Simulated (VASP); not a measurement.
# SiC (F-43m) in VASP: relaxation of cell and atoms with LDA

Aim: the relaxation of cell and atoms of SiC with LDA.

Everything below comes from runs of VASP 6.6.1. Logs are shortened: lines on timing, memory, paths and dates and some standing lists are left out, and cuts for length are marked.

## Step 1: The cell of the first run

Symmetry: F-43m, No. 216, cubic system. Conventional cell: a = 4.358 Å, b = 4.358 Å, c = 4.358 Å, α = 90.00°, β = 90.00°, γ = 90.00°. Si (site symmetry -43m) has 4 C at 1.89 Å within 2.5 Å. C (site symmetry -43m) has 4 Si at 1.89 Å within 2.5 Å.

## Step 2: Relaxation of cell and atoms, LDA

Input file INCAR:

```
PREC = Accurate
ENCUT = 600
EDIFF = 1E-7
ISMEAR = -1
SIGMA = 0.08
LREAL = False
LASPH = True
NELM = 120
ALGO = Normal
ISIF = 3
LWAVE = False
LCHARG = False
GGA = CA
IBRION = 2
NSW = 100
EDIFFG = -0.002
GGA_COMPAT = False
NELMIN = 4
```

Input file KPOINTS:

```
Automatic mesh
0
Gamma
  16 16 16
```

Input file POSCAR:

```
SiC
1.0
    0.0000000000      2.1790000000      2.1790000000
    2.1790000000      0.0000000000      2.1790000000
    2.1790000000      2.1790000000      0.0000000000
Si C
1 1
Direct
    0.0000000000      0.0000000000      0.0000000000
    0.7500000000      0.7500000000      0.7500000000
```

Potentials or basis: VASP PAW LDA potentials, release 64 (Si, C).

On the command line:

```console
cat potpaw_LDA.64/Si/POTCAR potpaw_LDA.64/C/POTCAR > POTCAR
mpirun -np 1 vasp_std > vasp.out
```

OUTCAR:

```text
PREC = Accurate
   ENCUT = 600
   EDIFF = 1E-7
   ISMEAR = -1
   LREAL = False
   LASPH = True
   NELM = 120
   ISIF = 3
   GGA = CA
   IBRION = 2
   NSW = 100
   EDIFFG = -0.002
   NELMIN = 4

 ion  position               nearest neighbor table
   1  0.000  0.000  0.000-   2 1.89   2 1.89   2 1.89   2 1.89
   2  0.750  0.750  0.750-   1 1.89   1 1.89   1 1.89   1 1.89

  LATTYP: Found a face centered cubic cell.
 ALAT       =     4.3580000000

  Lattice vectors:

 A1 = (   0.0000000000,   2.1790000000,   2.1790000000)
 A2 = (   2.1790000000,   0.0000000000,   2.1790000000)
 A3 = (   2.1790000000,   2.1790000000,   0.0000000000)

Analysis of symmetry for initial positions (statically):
=====================================================================
 Subroutine PRICEL returns:
 Original cell was already a primitive cell.

 Routine SETGRP: Setting up the symmetry group for a
 face centered cubic supercell.

 Subroutine GETGRP returns: Found 24 space group operations
 (whereof 24 operations were pure point group operations)
 out of a pool of 48 trial point group operations.

The static configuration has the point symmetry T_d .

Analysis of symmetry for dynamics (positions and initial velocities):
=====================================================================
 Subroutine PRICEL returns:
 Original cell was already a primitive cell.

 Routine SETGRP: Setting up the symmetry group for a
 face centered cubic supercell.

 Subroutine GETGRP returns: Found 24 space group operations
 (whereof 24 operations were pure point group operations)
 out of a pool of 48 trial point group operations.

The dynamic configuration has the point symmetry T_d .

 Subroutine INISYM returns: Found 24 space group operations
 (whereof 24 operations are pure point group operations),
 and found     1 'primitive' translations

----------------------------------------------------------------------------------------

                                     Primitive cell

  volume of cell :      20.6920

  direct lattice vectors                    reciprocal lattice vectors
     0.000000000  2.179000000  2.179000000    -0.229463056  0.229463056  0.229463056
     2.179000000  0.000000000  2.179000000     0.229463056 -0.229463056  0.229463056
     2.179000000  2.179000000  0.000000000     0.229463056  0.229463056 -0.229463056

  length of vectors
     3.081571352  3.081571352  3.081571352     0.397441672  0.397441672  0.397441672

  position of ions in fractional coordinates (direct lattice)
     0.000000000  0.000000000  0.000000000
     0.750000000  0.750000000  0.750000000

  ion indices of the primitive-cell ions
   primitive index   ion index
                 1           1
                 2           2

----------------------------------------------------------------------------------------

 KPOINTS: Automatic mesh

Automatic generation of k-mesh.
 Grid dimensions read from file:
 generate k-points for:   16   16   16

 Generating k-lattice:

  Cartesian coordinates                     Fractional coordinates (reciprocal lattice)
    -0.014341441  0.014341441  0.014341441     0.062500000  0.000000000  0.000000000
     0.014341441 -0.014341441  0.014341441     0.000000000  0.062500000  0.000000000
     0.014341441  0.014341441 -0.014341441     0.000000000  0.000000000  0.062500000

  Length of vectors
     0.024840105  0.024840105  0.024840105

  Shift w.r.t. Gamma in fractional coordinates (k-lattice)
     0.000000000  0.000000000  0.000000000

 Subroutine IBZKPT returns following result:
 ===========================================

 Found    145 irreducible k-points:

 Following reciprocal coordinates:
            Coordinates               Weight
  0.000000  0.000000  0.000000      1.000000
  0.062500  0.000000  0.000000      8.000000
  0.125000  0.000000  0.000000      8.000000
  0.187500  0.000000  0.000000      8.000000
  0.250000  0.000000  0.000000      8.000000
  0.312500  0.000000  0.000000      8.000000
[... 16 lines left out ...]
 -0.125000  0.062500  0.000000     24.000000
 -0.062500  0.062500  0.000000     12.000000
 [... further k-points ...]
   k-points           NKPTS =    145   k-points in BZ     NKDIM =    145   number of bands    NBANDS=      8
   number of dos      NEDOS =    301   number of ions     NIONS =      2
   total plane-waves  NPLWV =  21952
   dimension x,y,z NGX =    28 NGY =   28 NGZ =   28
   dimension x,y,z NGXF=    56 NGYF=   56 NGZF=   56
   ions per type =               1   1
   NGX,Y,Z   is equivalent  to a cutoff of  15.11, 15.11, 15.11 a.u.
   NGXF,Y,Z  is equivalent  to a cutoff of  30.21, 30.21, 30.21 a.u.
 SYSTEM =  unknown system
   PREC   = accura    normal or accurate (medium, high low for compatibility)
   ISTART =      0    job   : 0-new  1-cont  2-samecut
   ICHARG =      2    charge: 1-file 2-atom 10-const
   ISPIN  =      1    spin polarized calculation?
   LNONCOLLINEAR =      F non collinear calculations
   LSORBIT =      F    spin-orbit coupling
   LASPH  =      T    aspherical Exc in radial PAW
   ENCUT  =  600.0 eV  44.10 Ry    6.64 a.u.   6.15  6.15  6.15*2*pi/ulx,y,z
   NELM   =    120;   NELMIN=  4; NELMDL= -5     # of ELM steps
   EDIFF  = 0.1E-06   stopping-criterion for ELM
   LREAL  =      F    real-space projection
   EDIFFG = -.2E-02   stopping-criterion for IOM
   NSW    =    100    number of steps for IOM
   IBRION =      2    ionic relax: 0-MD 1-quasi-New 2-CG
   NFREE  =      1    steps in history (QN), initial steepest desc. (CG)
   ISIF   =      3    stress and relaxation
   ISYM   =      2    0-nonsym 1-usesym 2-fastsym
   POTIM  = 0.5000    time-step for ionic-motion
   TEBEG  =    0.0;   TEEND  =   0.0 temperature during run
   PSTRESS=    0.0 pullay stress
   NELECT =       8.0000    total number of electrons
   NUPDOWN=      -1.0000    fix difference up-down
   EMIN   =  10.00;   EMAX   =-10.00  energy-range for DOS
   EFERMI =   0.00;   METHOD = LEGACY
   ISMEAR =    -1;   SIGMA  =   0.08  broadening in eV -4-tet -1-fermi 0-gaus
   EFERMI_NEDOS =   21; number of points for ismear=-14 and -15
   IALGO  =     38    algorithm
   IMIX   =      4    mixing-type and parameters
     AMIX     =   0.40;   BMIX     =  1.00
     AMIX_MAG =   1.60;   BMIX_MAG =  1.00
  volume/ion in A,a.u.               =      10.35        69.82
  Fermi-wavevector in a.u.,A,eV,Ry     =   1.192626  2.253736 19.352338  1.422357
  Thomas-Fermi vector in A             =   2.328660
   LORBIT       =      0    0 simple, 1 ext, 2 COOP (PROOUT), +10 PAW based schemes
   GGA     = CA    functional components
   LHFCALC =     F    Hartree Fock is set to
   AEXX    =    0.0000 exact exchange contribution
   IVDW    =     0    specifies the selected vdW correction
   LEPSILON=     F    determine dielectric tensor
   LRPA    =     F    only Hartree local field effects (RPA)
 conjugate gradient relaxation of ions
 non-spin polarized calculation
  energy-cutoff  :      600.00
  volume of cell :       20.69
 maximum number of plane-waves:       701
 NGX is ok and might be reduce to    28

--------------------------------------- Ionic step        1  -------------------------------------------

 number of electron       8.0000000 magnetization

 Free energy of the ion-electron system (eV)
  ---------------------------------------------------
  ext. energy  EPLUGINS =         0.00000000
  ---------------------------------------------------
  free energy    TOTEN  =       -16.64012538 eV

  energy without entropy =      -16.64012257  energy(sigma->0) =      -16.64012398

------------------------ aborting loop because EDIFF is reached ----------------------------------------

  FORCE on cell =-STRESS in cart. coord.  units (eV):
  Direction    XX          YY          ZZ          XY          YZ          ZX
  --------------------------------------------------------------------------------------
  -------------------------------------------------------------------------------------
  Total       -0.5408812     -0.5408812     -0.5408812      0.0000000     -0.0000000      0.0000000
  in kB      -41.8803961    -41.8803961    -41.8803961      0.0000000     -0.0000000      0.0000000
  external PRESSURE =     -41.8803961 kB  Pullay stress =       0.0000000 kB
[... 57 lines left out ...]
  energy  without entropy=      -16.6392083794  energy(sigma->0) =      -16.63921006

--------------------------------------- Ionic step        3  -------------------------------------------

 number of electron       8.0000000 magnetization

 Free energy of the ion-electron system (eV)
  ---------------------------------------------------
  ext. energy  EPLUGINS =         0.00000000
  ---------------------------------------------------
  free energy    TOTEN  =       -16.64530083 eV

  energy without entropy =      -16.64529778  energy(sigma->0) =      -16.64529931

 E-fermi :   9.0063     XC(G=0): -11.6373

 val. band max:        8.2774024395   @ k =   0.0000   0.0000   0.0000
 cond. band min:       9.5666846827   @ k =   0.5000   0.5000   0.0000
 fundamental gap:      1.2892822432
 Fermi energy:         9.0062885546

 k-point     1 :       0.0000    0.0000    0.0000
  band No.  band energies     occupation
      1      -7.1866      2.00000
      2       8.2774      1.99978
      3       8.2774      1.99978
      4       8.2774      1.99978
      5      14.7927      0.00000
      6      15.6017      0.00000
      7      15.6017      0.00000
      8      15.6017      0.00000
[... 243 lines left out ...]
 k-point    24 :      -0.0625    0.0625    0.0000
  band No.  band energies     occupation
      1      -6.9793      2.00000
      2       7.3795      2.00000
      3       7.8641      2.00000
      4       8.2560      1.99983
      5      15.1074      0.00000
      6      15.5679      0.00000
      7      15.7285      0.00000
      8      16.2435      0.00000

 [... further k-points ...]

------------------------ aborting loop because EDIFF is reached ----------------------------------------

  FORCE on cell =-STRESS in cart. coord.  units (eV):
  Direction    XX          YY          ZZ          XY          YZ          ZX
  --------------------------------------------------------------------------------------
  -------------------------------------------------------------------------------------
  Total       -0.0020660     -0.0020660     -0.0020660      0.0000000      0.0000000      0.0000000
  in kB       -0.1630296     -0.1630296     -0.1630296      0.0000000      0.0000000      0.0000000
  external PRESSURE =      -0.1630296 kB  Pullay stress =       0.0000000 kB
[... 17 lines left out ...]
  FREE ENERGIE OF THE ION-ELECTRON SYSTEM (eV)
  ---------------------------------------------------
  free  energy   TOTEN  =       -16.6453008346 eV

  energy  without entropy=      -16.6452977840  energy(sigma->0) =      -16.64529931

 reached required accuracy - stopping structural energy minimisation
```

It took 41 s on 1 thread of Intel Xeon (Emerald Rapids), shared host; peak memory 0.16 GiB.

What came out:

| Property | Result |
| --- | --- |
| Free energy | -16.6453 eV |
| Relaxed volume | 10.15 Å³/atom |
| Relaxed cell | a = 3.062 Å, b = 3.062 Å, c = 3.062 Å, α = 60.00°, β = 60.00°, γ = 60.00° |
| Space group after relaxing (to 0.1 Å) | F-43m (No. 216) |
| Energy gained by relaxing | 2.6 meV/atom |
| Ionic steps | 3 |
| Pressure after relaxing | 0.0 GPa |
| Band gap on the k mesh | 1.29 eV (least direct gap 4.52 eV) |

The path:
| step | energy change (eV) | largest force (eV/Å) | pressure (GPa) | volume (Å³) |
| --- | --- | --- | --- | --- |
| 1 | 0.0000 | 0.0000 | -4.19 | 20.69 |
| 2 | 0.0009 | 0.0000 | 4.84 | 19.89 |
| 3 | -0.0052 | 0.0000 | -0.02 | 20.30 |

Final structure:
```xyz
2
Lattice="0.0000 2.1653 2.1653 2.1653 0.0000 2.1653 2.1653 2.1653 0.0000" Properties=species:S:1:pos:R:3 pbc="T T T"
Si    0.0000    0.0000    0.0000
C     3.2479    3.2479    3.2479
```

Levels at points of the mesh, in eV from the valence-band top:
| k point | band 1 | band 2 | band 3 | band 4 | band 5 | band 6 | band 7 | band 8 |
| --- | --- | --- | --- | --- | --- | --- | --- | --- |
| (0.00, 0.00, 0.00) | -15.46 | 0.00 | 0.00 | 0.00 | 6.52 | 7.32 | 7.32 | 7.32 |
| (0.50, 0.00, 0.00) | -11.77 | -8.66 | -1.06 | -1.06 | 5.56 | 7.21 | 7.21 | 10.02 |
| (0.50, 0.50, 0.00) | -10.27 | -7.87 | -3.23 | -3.23 | 1.29 | 4.26 | 14.05 | 14.05 |

A k mesh can miss the band edges. LDA usually gives volumes a few per cent too small.
